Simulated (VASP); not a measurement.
Fe: single point with BLYP

Crystal: Fe.

```
Fe
1.0
     2.58021    0.00000    0.00000
    -1.29011    2.23453    0.00000
     0.00000    0.00000    8.29533
Fe
4
Direct
  0.00000 0.00000 0.00000
  0.00000 0.00000 0.50000
  0.33333 0.66667 0.25000
  0.66667 0.33333 0.75000
```

This isn't the form of Fe at room conditions, which is bcc.

```
Program             : VASP 6.6.1
Task                : single point
Functional          : BLYP
Potentials or basis : VASP PAW PBE potentials, release 64 (Fe)
Cutoff              : 520 eV
k mesh              : 16 × 16 × 5
Occupations         : fermi-dirac, width 0.1 eV
Spin                : no spin polarisation
```

The pressure is -21.6 GPa. The band gap on the k mesh is zero (bands 16 and 17 overlap by 1.42 eV).

Stress tensor (GPa, compression positive):
```
-21.39   0.00   0.00
  0.00 -21.39   0.00
  0.00   0.00 -21.96
```

Levels at points of the mesh, in eV from the Fermi level:
| k point | band 12 | band 13 | band 14 | band 15 | band 16 | band 17 | band 18 | band 19 | band 20 | band 21 |
| --- | --- | --- | --- | --- | --- | --- | --- | --- | --- | --- |
| (0.00, 0.00, 0.00) | -1.11 | -1.11 | -1.05 | -1.05 | -0.39 | -0.39 | -0.03 | -0.03 | 0.26 | 0.26 |
| (0.50, 0.00, 0.00) | -0.47 | -0.44 | 0.71 | 0.71 | 0.78 | 0.78 | 0.87 | 0.90 | 0.92 | 1.01 |

It took 3.1 min on 1 thread of Intel Xeon 8259CL, on a shared host, peak memory 0.22 GiB.

Caveat: the cell stands under tension; the PAW data sets were made with another functional, which shifts forces and pressure a little; the run has no spin polarisation. Spin polarisation is off, so any magnetic state and its effect on volume and gap are missing.
